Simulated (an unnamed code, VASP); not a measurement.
**MnSb: VASP beside the unnamed code**

```xyz
4
Lattice="4.0985 0.0000 0.0000 -2.0493 3.6559 0.0000 0.0000 0.0000 5.5935" Properties=species:S:1:pos:R:3 pbc="T T T"
Mn    0.0000    0.0000    0.0000
Mn    0.0000    0.0000    2.7968
Sb    0.0000    2.4373    1.3984
Sb    2.0493    1.2186    4.1952
```

Alike in both runs: task single point; functional PBE; k mesh 10 × 10 × 6; occupations gaussian, width 0.05 eV; collinear spin.

|  | VASP | unnamed code |
| --- | --- | --- |
| version | VASP 6.6.1 | unnamed code |
| potentials or method | VASP PAW PBE potentials, release 64 (Mn_pv, Sb) | scalar-relativistic, plane waves, PAW |
| plane-wave cutoff (eV) | 520 | 420 |
| valence electrons in the cell | 36 | 60 |

```tsv
	VASP	unnamed code	unnamed code less VASP
gap on the k mesh at the Fermi level (eV)	none	none	-
pressure (GPa)	-1.7	-1.7	+0.02
traceless stress, the component that is largest in VASP (GPa)	-1.62	-1.62	+0.003
rms of the force components (eV/Å)	0.056	0.056	-0.0001
net moment per atom (μB)	1.64	1.64	+0.001
size of the moment on the site where the two differ most (μB)	3.32	3.35	+0.022
```

Site moments also hang on the region over which each program counts them. Atom by atom the forces differ by 0.000 eV/Å (rms over components). A gap of «none» marks a metal or a gap that the smearing closes. With one functional, cell and mesh, what is left measures potentials, basis and numerics. VASP's potentials hold 36 valence electrons a cell and the unnamed code's 60, so a difference there can come from the potentials and not from the codes.

Neither program's run includes spin-orbit coupling.

Cost of the runs:

- unnamed code: 10 s of wall time on 4 threads of an Intel Xeon 6975P-C (Granite Rapids), started by `dft run input.yaml --threads 4 --pin off --max-ram 7168MiB --backend cpu --events-out ev --progress --plain --runs-dir out`.

Each time is that of a single run on a host shared with other jobs, which can slow it. A run may also have computed things that aren't shown. The unnamed code was a development build. These times show the scale of the cost.
